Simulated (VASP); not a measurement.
Input of a VASP 6.6.1 run:

Contents of INCAR:

```
SYSTEM = Cd
ALGO = Normal
EDIFF = 1E-6
ENCUT = 520
GGA = PE
ISIF = 2
ISMEAR = 0
LASPH = .TRUE.
LCHARG = .FALSE.
LREAL = .FALSE.
LWAVE = .FALSE.
NBANDS = 19
NELM = 60
PREC = Accurate
SIGMA = 1.0
```

The input KPOINTS:

```
k-points
0
G
  12 12 6
  0 0 0
```

Contents of POSCAR:

```
Cd
1.0
    3.0007103730      0.0000000000      0.0000000000
   -1.5003551865      2.5986914124      0.0000000000
    0.0000000000      0.0000000000      5.9261569577
Cd
2
Direct
    0.3333333333      0.6666666667      0.2500000000
    0.6666666667      0.3333333333      0.7500000000
```

Potentials or basis: VASP PAW PBE potentials, release 64 (Cd).

Run with:

```bash
$ cat potpaw_PBE.64/Cd/POTCAR > POTCAR
$ mpirun -np 1 vasp_std > vasp.out
```

**Question.** Estimate the band gap on the k mesh.

**Answer.** Zero (bands 12 and 13 overlap by 4.11 eV).

**Question.** Estimate the pressure.

**Answer.** 1.2 GPa.

Stress tensor (GPa, compression positive):
```
 1.77  0.00  0.00
 0.00  1.77  0.00
 0.00  0.00 -0.04
```

Caveat: so wide a smearing shifts energies and pressures.

The PBE single point behind this (2 atoms in its input) needed 41 s on one MPI rank of Intel Xeon Platinum 8259CL (Skylake/Cascade Lake). The host was shared with other jobs.
